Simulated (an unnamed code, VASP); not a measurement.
Na4IN: VASP beside the unnamed code

```
Na I N
1.0
    -2.39426    2.39426    8.62034
     2.39426   -2.39426    8.62034
     2.39426    2.39426   -8.62034
Na I N
4 1 1
Direct
  0.61480 0.11480 0.50000
  0.24495 0.24495 0.00000
  0.88520 0.38520 0.50000
  0.75505 0.75505 0.00000
  0.00000 0.00000 0.00000
  0.75000 0.25000 0.50000
```

Alike in both runs: task single point; functional PBE; k mesh 10 × 10 × 10; occupations gaussian, width 0.1 eV; no spin polarisation.

|  | VASP | unnamed code |
| --- | --- | --- |
| version | VASP 6.6.1 | unnamed code |
| potentials or method | VASP PAW PBE potentials, release 64 (Na_pv, I, N) | scalar-relativistic, plane waves, PAW |
| plane-wave cutoff (eV) | 520 | 420 |
| valence electrons in the cell | 40 | 58 |

|  | VASP | unnamed code | unnamed code less VASP |
| --- | --- | --- | --- |
| gap on the k mesh at the Fermi level (eV) | none | none | - |
| pressure (GPa) | 0.0 | 0.0 | -0.04 |
| rms of the force components (eV/Å) | 0.006 | 0.001 | -0.0050 |

Atom by atom the forces differ by 0.005 eV/Å (rms over components). A gap of «none» marks a metal or a gap that the smearing closes. VASP's potentials hold 40 valence electrons a cell and the unnamed code's 58, so a difference there can come from the potentials and not from the codes.

Spin-orbit coupling is off throughout.

Run times:

- unnamed code: 144 s of wall time on 1 thread of an AMD EPYC 9R45 (Zen 5), started by `dft run input.yaml --threads 1 --pin off --max-ram 2560MiB --backend cpu --events-out ev --progress --plain --runs-dir out`.

Each time is that of a single run on a host shared with other jobs, which can slow it. A run may also have computed things that aren't shown. The unnamed code was a development build.
